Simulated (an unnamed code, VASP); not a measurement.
# KI2 in VASP and in the unnamed code

Contents of INCAR:

```
PREC = Accurate
ENCUT = 600
EDIFF = 1E-6
ISMEAR = 0
SIGMA = 0.1
LREAL = False
LASPH = True
NELM = 100
ALGO = Fast
ISIF = 3
LWAVE = False
LCHARG = False
GGA = PE
IBRION = 2
NSW = 100
EDIFFG = -0.01
```

File KPOINTS:

```
Automatic mesh
0
Gamma
  12 12 10
```

Contents of POSCAR:

```
KI2
1.0
    5.9126899432      0.0000000000      0.0000000000
   -2.9563449716      5.1205396955      0.0000000000
    0.0000000000      0.0000000000      4.5925281582
K I
1 2
Direct
    0.0000000000      0.0000000000      0.0000000000
    0.3333333333      0.6666666667      0.5000000000
    0.6666666667      0.3333333333      0.5000000000
```

Input for the unnamed code:

```yaml
crystal:
  lattice:
    - [5.9126899432, 0.0, 0.0]
    - [-2.9563449716, 5.1205396955, 0.0]
    - [0.0, 0.0, 4.5925281582]
  atoms:
    - { symbol: K, position: [0.0, 0.0, 0.0] }
    - { symbol: I, position: [0.3333333333, 0.6666666667, 0.5] }
    - { symbol: I, position: [0.6666666667, 0.3333333333, 0.5] }
basis:
  ecutwfc: 420
kpoints:
  mp_grid: { grid: [12, 12, 10] }
hamiltonian:
  xc: pbe
scf:
  occupations: { method: gaussian, width: 0.1 }
output:
  forces: true
  stress: true
  eigenvalues: true
relax:
  adjacent_minimum: "off"
  f_tol: 0.01
  max_steps: 80
  cell: { stress_tol: 0.05 }
```

Alike in both runs: task relaxation of cell and atoms; functional PBE; k mesh 12 × 12 × 10; occupations gaussian, width 0.1 eV; no spin polarisation.

```csv
,VASP,unnamed code
version,VASP 6.6.1,unnamed code
potentials or method,"VASP PAW PBE potentials, release 64 (K_sv, I)","scalar-relativistic, plane waves, PAW"
plane-wave cutoff (eV),600,420
valence electrons in the cell,23,43
```

|  | VASP | unnamed code | unnamed code less VASP |
| --- | --- | --- | --- |
| gap on the k mesh at the Fermi level, each at its own relaxed structure (eV) | none | none | - |
| relaxed volume (Å³/atom) | 45.99 | 45.92 | -0.070 |
| relaxed length of the cell vector where the two differ most in proportion (Å) | 4.559 | 4.549 | -0.0097 |

A gap of «none» marks a metal or a gap that the smearing closes. VASP's potentials hold 23 valence electrons a cell and the unnamed code's 43, so a difference there can come from the potentials and not from the codes.

Neither program's run includes spin-orbit coupling.

Cost of the runs:

|  | VASP | unnamed code |
| --- | --- | --- |
| wall time | not given | 83 s |
| run on | 1 core | 1 thread |
| processor | virtual AMD Turin | Arm Neoverse V2 |
| launch command | `mpirun -np 1 vasp_std > vasp.out` | `dft run input.yaml --threads 1 --pin off --max-ram 2560MiB --backend cpu --events-out ev --progress --plain --runs-dir out` |

Each run was timed once on a shared host, so it is rough. The unnamed code's time covers its whole relaxation, of 4 steps. The unnamed code was a development build. These times show the scale of the cost.
